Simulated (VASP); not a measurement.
# BP in VASP: further runs

Runs on BP. Level: PBE+D3(BJ). Tasks: single point.

Program: VASP 6.6.1. These are calculated values, not measurements. Logs are shortened: lines on timing, memory, paths and dates and some standing lists are left out, and cuts for length are marked.

### 1 The cell of the first run

The cell holds a slab with vacuum, 4 atoms: a = 3.206 Å, b = 3.206 Å, c = 17.500 Å, α = 90.00°, β = 90.00°, γ = 120.00°.

### 2 Single point, PBE+D3(BJ) (layers slid over each other)

File INCAR:

```
PREC     = Accurate       # precision mode
ENCUT    = 420            # plane-wave cutoff, eV
EDIFF    = 1E-6           # SCF threshold, eV
ISMEAR   = 0              # smearing method
SIGMA    = 0.05           # smearing width, eV
LREAL    = False          # projectors in reciprocal space
LASPH    = True           # aspherical terms in the spheres
NELM     = 120            # most SCF steps
ALGO     = Normal         # electronic algorithm
ISIF     = 2              # what is computed and relaxed
LWAVE    = False          # write WAVECAR
LCHARG   = True           # write CHGCAR
LDIPOL   = True         
IDIPOL   = 3            
DIPOL    = 0.5 0.5 0.350
GGA      = PE             # functional
IVDW     = 12             # dispersion correction
LELF     = True           # ELF
LVHAR    = True         
LVACPOTAV= True         
NBANDS   = 16             # bands
GGA_COMPAT= False        
NELMDL   = -8
```

File KPOINTS:

```
Automatic mesh
0
Gamma
  9 9 1
```

File POSCAR:

```
BP
1.0
    3.2059829824      0.0000000000      0.0000000000
   -1.6029914912      2.7764627069      0.0000000000
    0.0000000000      0.0000000000     17.5000000000
B P
2 2
Direct
    0.3333333333      0.6666666667      0.2571428571
    1.1111111111     -0.1111111111      0.4428571429
    0.6666666667      0.3333333333      0.2571428571
    0.7777777778      0.2222222222      0.4428571429
```

Potentials or basis: VASP PAW PBE potentials, release 64 (B, P).

Launch:

```
$ cat potpaw_PBE.64/B/POTCAR potpaw_PBE.64/P/POTCAR > POTCAR
$ mpirun -np 1 vasp_std > vasp.out
```

OUTCAR:

```text
PREC = Accurate
   ENCUT = 420
   EDIFF = 1E-6
   ISMEAR = 0
   LREAL = False
   LASPH = True
   NELM = 120
   ISIF = 2
   GGA = PE
   IVDW = 12
   NELMDL = -8
 IVDW          = 12

 ion  position               nearest neighbor table
   1  0.333  0.667  0.257-   3 1.85   3 1.85   3 1.85
   2  0.111  0.889  0.443-   4 1.85   4 1.85   4 1.85
   3  0.667  0.333  0.257-   1 1.85   1 1.85   1 1.85
   4  0.778  0.222  0.443-   2 1.85   2 1.85   2 1.85

  LATTYP: Found a hexagonal cell.
 ALAT       =     3.2059829824
 C/A-ratio  =     5.4585442581

  Lattice vectors:

 A1 = (   3.2059829824,   0.0000000000,   0.0000000000)
 A2 = (  -1.6029914912,   2.7764627069,   0.0000000000)
 A3 = (   0.0000000000,   0.0000000000,  17.5000000000)

Analysis of symmetry for initial positions (statically):
=====================================================================
 Subroutine PRICEL returns:
 Original cell was already a primitive cell.

 Routine SETGRP: Setting up the symmetry group for a
 hexagonal supercell.

 Subroutine GETGRP returns: Found  4 space group operations
 (whereof  2 operations were pure point group operations)
 out of a pool of 24 trial point group operations.

The static configuration has the point symmetry C_1h.
 The point group associated with its full space group is C_2h.

Analysis of symmetry for dynamics (positions and initial velocities):
=====================================================================
 Subroutine PRICEL returns:
 Original cell was already a primitive cell.

 Routine SETGRP: Setting up the symmetry group for a
 hexagonal supercell.

 Subroutine GETGRP returns: Found  4 space group operations
 (whereof  2 operations were pure point group operations)
 out of a pool of 24 trial point group operations.

The dynamic configuration has the point symmetry C_1h.
 The point group associated with its full space group is C_2h.

 Subroutine INISYM returns: Found  4 space group operations
 (whereof  2 operations are pure point group operations),
 and found     1 'primitive' translations

----------------------------------------------------------------------------------------

                                     Primitive cell

  volume of cell :     155.7726

  direct lattice vectors                    reciprocal lattice vectors
     3.205982982  0.000000000  0.000000000     0.311916815  0.180085257  0.000000000
    -1.602991491  2.776462707  0.000000000     0.000000000  0.360170514  0.000000000
     0.000000000  0.000000000 17.500000000     0.000000000  0.000000000  0.057142857

  length of vectors
     3.205982982  3.205982982 17.500000000     0.360170514  0.360170514  0.057142857

[... 93 lines left out ...]
   PSTRESS=    0.0 pullay stress
   NELECT =      16.0000    total number of electrons
   NUPDOWN=      -1.0000    fix difference up-down
   EMIN   =  10.00;   EMAX   =-10.00  energy-range for DOS
   EFERMI =   0.00;   METHOD = LEGACY
   ISMEAR =     0;   SIGMA  =   0.05  broadening in eV -4-tet -1-fermi 0-gaus
   EFERMI_NEDOS =   21; number of points for ismear=-14 and -15
   IALGO  =     38    algorithm
   IMIX   =      4    mixing-type and parameters
     AMIX     =   0.40;   BMIX     =  1.00
     AMIX_MAG =   1.60;   BMIX_MAG =  1.00
  volume/ion in A,a.u.               =      38.94       262.80
  Fermi-wavevector in a.u.,A,eV,Ry     =   0.766686  1.448827  7.997615  0.587808
  Thomas-Fermi vector in A             =   1.867079
   LORBIT       =      0    0 simple, 1 ext, 2 COOP (PROOUT), +10 PAW based schemes
   GGA     = PE    functional components
   LHFCALC =     F    Hartree Fock is set to
   AEXX    =    0.0000 exact exchange contribution
   IVDW    =    12    specifies the selected vdW correction
   LEPSILON=     F    determine dielectric tensor
   LRPA    =     F    only Hartree local field effects (RPA)
 non-spin polarized calculation
 Gauss-broadening in eV      SIGMA  =   0.05
  energy-cutoff  :      420.00
  volume of cell :      155.77
 maximum number of plane-waves:      3119
 NGX is ok and might be reduce to    24
   NGX = 11   NGY = 11   NGZ = 59

 number of electron      16.0000001 magnetization

 dipolmoment           0.000000      0.000000     -0.000000 electrons x Angstroem

 Free energy of the ion-electron system (eV)
  ---------------------------------------------------
  ext. energy  EPLUGINS =         0.00000000
  ---------------------------------------------------
  free energy    TOTEN  =       -24.16203971 eV

  energy without entropy =      -24.16153935  energy(sigma->0) =      -24.16178953

 E-fermi :  -0.9373     XC(G=0):  -4.2737

 val. band max:       -0.9878722702   @ k =   0.3333   0.3333   0.0000
 cond. band min:      -0.8866828846   @ k =   0.3333   0.3333   0.0000
 fundamental gap:      0.1011893857
 Fermi energy:        -0.9372775773

 k-point     1 :       0.0000    0.0000    0.0000
  band No.  band energies     occupation
      1     -15.4739      2.00000
      2     -15.0132      2.00000
      3      -6.6266      2.00000
      4      -4.6126      2.00000
      5      -3.2185      2.00000
      6      -3.1582      2.00000
[... 433 lines left out ...]
      3      -9.3751      2.00000
      4      -9.2092      2.00000
      5      -7.1651      2.00000
      6      -6.9755      2.00000
[... 8 lines left out ...]
     15       6.4645      0.00000
     16       7.0867      0.00000

 [... further k-points ...]

------------------------ aborting loop because EDIFF is reached ----------------------------------------

 Edisp (eV)   -0.76550

 E8    (eV) :    -0.2919

  FORCE on cell =-STRESS in cart. coord.  units (eV):
  Direction    XX          YY          ZZ          XY          YZ          ZX
  --------------------------------------------------------------------------------------
  -------------------------------------------------------------------------------------
  Total      -0.73649    -0.53133     1.04441     0.17768    -0.07209     0.12487
  in kB      -7.57503    -5.46487    10.74209     1.82745    -0.74150     1.28431
  external pressure =       -0.77 kB  Pullay stress =        0.00 kB

 VOLUME and BASIS-vectors are now :
 -----------------------------------------------------------------------------
  energy-cutoff  :      420.00
  volume of cell :      155.77
      direct lattice vectors                 reciprocal lattice vectors
     3.205982982  0.000000000  0.000000000     0.311916815  0.180085257  0.000000000
    -1.602991491  2.776462707  0.000000000     0.000000000  0.360170514  0.000000000
     0.000000000  0.000000000 17.500000000     0.000000000  0.000000000  0.057142857

 POSITION                                       TOTAL-FORCE (eV/Angst)
 -----------------------------------------------------------------------------------
     -0.00000      1.85098      4.50000        -0.003256      0.001880     -0.160691
     -1.06866      2.46797      7.75000         0.003256     -0.001880      0.160691
      1.60299      0.92549      4.50000        -0.035163      0.020301     -0.165723
      2.13732      0.61699      7.75000         0.035163     -0.020301      0.165723
 -----------------------------------------------------------------------------------
    total drift:                               -0.000001      0.000000     -0.000003

  FREE ENERGIE OF THE ION-ELECTRON SYSTEM (eV)
  ---------------------------------------------------
  free  energy   TOTEN  =       -24.9275379596 eV

  energy  without entropy=      -24.9270375988  energy(sigma->0) =      -24.92728778

 vacuum level on the upper side and lower side of the slab         3.718         3.718
```

Wall time 3.1 min (1 thread of Intel Xeon 8481C, shared host); peak memory 0.26 GiB.

What came out:

```yaml
Free_energy: -24.9275 eV
Largest_force: 0.171 eV/Å
Band_gap_on_the_k_mesh: 0.10 eV
Dispersion_energy_per_atom: -0.191 eV
```

Forces on the atoms (eV/Å):
```
B   -0.003  0.002 -0.161
B    0.003 -0.002  0.161
P   -0.035  0.020 -0.166
P    0.035 -0.020  0.166
```

Caveat: the cell differs from its parent crystal (layers slid over each other); semilocal functionals underestimate gaps, and a narrow one can read as zero.

### 3 Single point, PBE+D3(BJ) (layers slid over each other)

File INCAR:

```
PREC = Accurate
ENCUT = 420
EDIFF = 1E-6
ISMEAR = 0
SIGMA = 0.05
LREAL = False
LASPH = True
NELM = 120
ALGO = Normal
ISIF = 2
LWAVE = False
LCHARG = False
LDIPOL = True
IDIPOL = 3
DIPOL = 0.5 0.5 0.377
GGA = PE
IVDW = 12
NBANDS = 16
GGA_COMPAT = False
NELMDL = -8
```

KPOINTS is that of step 2.

File POSCAR:

```
BP
1.0
    3.2059829824      0.0000000000      0.0000000000
   -1.6029914912      2.7764627069      0.0000000000
    0.0000000000      0.0000000000     17.5000000000
B P
2 2
Direct
    0.3333333333      0.6666666667      0.2571428571
    1.2222222222     -0.2222222222      0.4960000000
    0.6666666667      0.3333333333      0.2571428571
    0.8888888889      0.1111111111      0.4960000000
```

Potentials or basis: VASP PAW PBE potentials, release 64 (B, P).

Launch:

```
$ cat potpaw_PBE.64/B/POTCAR potpaw_PBE.64/P/POTCAR > POTCAR
$ mpirun -np 1 vasp_std > vasp.out
```

OUTCAR:

```text
PREC = Accurate
   ENCUT = 420
   EDIFF = 1E-6
   ISMEAR = 0
   LREAL = False
   LASPH = True
   NELM = 120
   ISIF = 2
   GGA = PE
   IVDW = 12
   NELMDL = -8
 IVDW          = 12

 ion  position               nearest neighbor table
   1  0.333  0.667  0.257-   3 1.85   3 1.85   3 1.85
   2  0.222  0.778  0.496-   4 1.85   4 1.85   4 1.85
   3  0.667  0.333  0.257-   1 1.85   1 1.85   1 1.85
   4  0.889  0.111  0.496-   2 1.85   2 1.85   2 1.85

  LATTYP: Found a hexagonal cell.
 ALAT       =     3.2059829824
 C/A-ratio  =     5.4585442581

  Lattice vectors:

 A1 = (   3.2059829824,   0.0000000000,   0.0000000000)
 A2 = (  -1.6029914912,   2.7764627069,   0.0000000000)
 A3 = (   0.0000000000,   0.0000000000,  17.5000000000)

Analysis of symmetry for initial positions (statically):
=====================================================================
 Subroutine PRICEL returns:
 Original cell was already a primitive cell.

 Routine SETGRP: Setting up the symmetry group for a
 hexagonal supercell.

 Subroutine GETGRP returns: Found  4 space group operations
 (whereof  2 operations were pure point group operations)
 out of a pool of 24 trial point group operations.

The static configuration has the point symmetry C_1h.
 The point group associated with its full space group is C_2h.
[... 183 lines left out ...]
      5      -3.0923      2.00000
      6      -3.0854      2.00000
[... 433 lines left out ...]
      3      -9.2257      2.00000
      4      -9.2116      2.00000
      5      -7.0112      2.00000
      6      -6.9895      2.00000
[... 8 lines left out ...]
     15       6.3014      0.00000
     16       6.9270      0.00000

 [... further k-points ...]

------------------------ aborting loop because EDIFF is reached ----------------------------------------

 vacuum level on the upper side and lower side of the slab       (xc-potential included)        -0.136        -0.138

 Edisp (eV)   -0.64224

 E8    (eV) :    -0.2398

  FORCE on cell =-STRESS in cart. coord.  units (eV):
  Direction    XX          YY          ZZ          XY          YZ          ZX
  --------------------------------------------------------------------------------------
  -------------------------------------------------------------------------------------
  Total      -0.22866    -0.21759    -0.36423     0.00958    -0.01747     0.03026
  in kB      -2.35187    -2.23804    -3.74622     0.09858    -0.17972     0.31129
  external pressure =       -2.78 kB  Pullay stress =        0.00 kB

 VOLUME and BASIS-vectors are now :
 -----------------------------------------------------------------------------
  energy-cutoff  :      420.00
  volume of cell :      155.77
      direct lattice vectors                 reciprocal lattice vectors
     3.205982982  0.000000000  0.000000000     0.311916815  0.180085257  0.000000000
    -1.602991491  2.776462707  0.000000000     0.000000000  0.360170514  0.000000000
     0.000000000  0.000000000 17.500000000     0.000000000  0.000000000  0.057142857

 POSITION                                       TOTAL-FORCE (eV/Angst)
 -----------------------------------------------------------------------------------
     -0.00000      1.85098      4.50000         0.002161     -0.001248      0.022183
     -0.53433      2.15947      8.68000        -0.002161      0.001248     -0.022183
      1.60299      0.92549      4.50000        -0.009404      0.005429      0.060655
      2.67165      0.30850      8.68000         0.009404     -0.005429     -0.060655
 -----------------------------------------------------------------------------------
    total drift:                                0.000000     -0.000000     -0.000026

  FREE ENERGIE OF THE ION-ELECTRON SYSTEM (eV)
  ---------------------------------------------------
  free  energy   TOTEN  =       -24.9830592848 eV

  energy  without entropy=      -24.9830592848  energy(sigma->0) =      -24.98305928

 vacuum level on the upper side and lower side of the slab         3.582         3.581
```

stdout:

```text
POSCAR found type information on POSCAR B P
 POSCAR found :  2 types and       4 ions
 scaLAPACK will be used
 LDA part: xc-table for (Slater+PW92), standard interpolation
 POSCAR, INCAR and KPOINTS ok, starting setup
 FFT: planning ... GRIDC
 FFT: planning ... GRID_SOFT
 FFT: planning ... GRID
 WAVECAR not read
 entering main loop
```

Wall time 80 s (1 thread of Intel Xeon 8481C, shared host); peak memory 0.26 GiB.

What came out:

- Free energy: -24.9831 eV
- Largest force: 0.062 eV/Å
- Band gap on the k mesh: 0.61 eV
- Dispersion energy per atom: -0.161 eV

Forces on the atoms (eV/Å):
```
B    0.002 -0.001  0.022
B   -0.002  0.001 -0.022
P   -0.009  0.005  0.061
P    0.009 -0.005 -0.061
```

Levels at points of the mesh, in eV from the valence-band top:
```tsv
k point	band 4	band 5	band 6	band 7	band 8	band 9	band 10	band 11	band 12	band 13
(0.00, 0.00, 0.00)	-3.95	-1.75	-1.74	-1.74	-1.73	3.54	4.40	4.57	4.58	4.59
```

Caveat: the cell differs from its parent crystal (layers slid over each other); semilocal functionals underestimate gaps, and a narrow one can read as zero.

### 4 Single point, PBE+D3(BJ) (layers slid over each other)

File INCAR:

```
PREC = Accurate
ENCUT = 420
EDIFF = 1E-6
ISMEAR = 0
SIGMA = 0.05
LREAL = F
LASPH = T
NELM = 120
ALGO = Normal
ISIF = 2
LWAVE = F
LCHARG = T
LDIPOL = T
IDIPOL = 3
DIPOL = 0.5 0.5 0.342
GGA = PE
IVDW = 12
LELF = T
LVHAR = T
LVACPOTAV = T
NBANDS = 16
GGA_COMPAT = F
NELMDL = -8
```

KPOINTS is that of step 3.

File POSCAR:

```
BP
1.0
    3.2059829824      0.0000000000      0.0000000000
   -1.6029914912      2.7764627069      0.0000000000
    0.0000000000      0.0000000000     17.5000000000
B P
2 2
Direct
    0.3333333333      0.6666666667      0.2571428571
    0.4444444444      0.5555555556      0.4274285714
    0.6666666667      0.3333333333      0.2571428571
    0.1111111111      0.8888888889      0.4274285714
```

Launch:

```
$ cat potpaw_PBE.64/B/POTCAR potpaw_PBE.64/P/POTCAR > POTCAR
$ mpirun -np 1 vasp_std > vasp.out
```

Run time: 82 s. Hardware: 1 thread of Intel Xeon (Emerald Rapids), shared host; peak memory 0.26 GiB.

It converged, with:

- Free energy: -24.8856 eV
- Largest force: 0.450 eV/Å
- Band gap on the k mesh: 0.70 eV (least direct gap 0.93 eV)
- Dispersion energy per atom: -0.202 eV

Forces in eV/Å, atoms in the order of the input:
```
B   -0.020  0.012 -0.129
B    0.020 -0.012  0.129
P    0.127 -0.073 -0.425
P   -0.127  0.073  0.425
```

Levels at points of the mesh, in eV from the valence-band top:
| k point | band 5 | band 6 | band 7 | band 8 | band 9 | band 10 | band 11 | band 12 |
| --- | --- | --- | --- | --- | --- | --- | --- | --- |
| (0.00, 0.00, 0.00) | -1.68 | -1.60 | -1.56 | -1.50 | 4.18 | 4.56 | 4.66 | 4.76 |

Caveat: the cell differs from its parent crystal (layers slid over each other); semilocal functionals underestimate gaps, and a narrow one can read as zero.

### 5 Overview

```tsv
cell	gap on the mesh (eV)	largest force (eV/Å)
as given, atomic positions A	0.10	0.17
as given, atomic positions B	0.61	0.06
as given, atomic positions C	0.70	0.45
```

Alike in all rows: task single point; level PBE+D3(BJ); potentials or basis VASP PAW PBE potentials, release 64 (B, P); no spin polarisation; k mesh 9 × 9 × 1; cutoff (eV) 420; smearing gaussian 0.05 eV.

Caveats: semilocal functionals underestimate gaps, and a narrow one can read as zero.

Absolute energies hang on the potentials; compare differences alone.
